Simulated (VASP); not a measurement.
Set up this calculation in VASP 6.6.1, as the native input.

```
Task                   : single point
Functional             : PBEsol
Potentials or basis    : VASP PAW PBE potentials, release 64 (Y_sv, N)
Cutoff                 : 600 eV
k mesh                 : 8 × 8 × 1
Occupations            : gaussian, width 0.01 eV
Spin                   : no spin polarisation
Dipole correction      : no
Further INCAR settings : ALGO = Normal; EDIFF = 1e-06; NBANDS = 24
```

The structure of YN lies in POSCAR:

```
YN
1.0
    4.0188710598      0.0000000000      0.0000000000
   -2.0094355299      3.4804444323      0.0000000000
    0.0000000000      0.0000000000      4.9042747438
Y N
2 2
Direct
    0.3333333333      0.6666666667      0.2500000000
    0.6666666667      0.3333333333      0.7500000000
    0.6666666667      0.3333333333      0.2500000000
    0.3333333333      0.6666666667      0.7500000000
```

These files were run (other wordings do the same):

INCAR

```
PREC     = Accurate       # precision mode
ENCUT    = 600            # plane-wave cutoff, eV
EDIFF    = 1E-6           # SCF threshold, eV
ISMEAR   = 0              # smearing method
SIGMA    = 0.01           # smearing width, eV
LREAL    = F              # projectors in reciprocal space
LASPH    = T              # aspherical terms in the spheres
NELM     = 120            # most SCF steps
ALGO     = Normal         # electronic algorithm
ISIF     = 2              # what is computed and relaxed
LWAVE    = F              # write WAVECAR
LCHARG   = F              # write CHGCAR
GGA      = PS             # functional
NBANDS   = 24             # bands
GGA_COMPAT= F
```

KPOINTS

```
regular mesh
0
Gamma
  8 8 1
```

Potentials or basis: VASP PAW PBE potentials, release 64 (Y_sv, N).

Run with:

```console
$ cat potpaw_PBE.64/Y_sv/POTCAR potpaw_PBE.64/N/POTCAR > POTCAR
$ mpirun -np 1 vasp_std > vasp.out
```

Results of the run:

```yaml
Pressure: 7.8 GPa
Band_gap_on_the_k_mesh: 0.50 eV (least direct gap 0.72 eV)
```

Caveat: the k points lie up to 1.28 Å⁻¹ apart, too coarse for converged energies, forces and pressures; semilocal functionals underestimate gaps, and a narrow one can read as zero; the PAW data sets were made with another functional, which shifts forces and pressure a little.

Run time: 24 s on 1 thread of AMD EPYC 7R43 64-Core Processor (Zen 3) (shared host), peak memory 0.18 GiB.
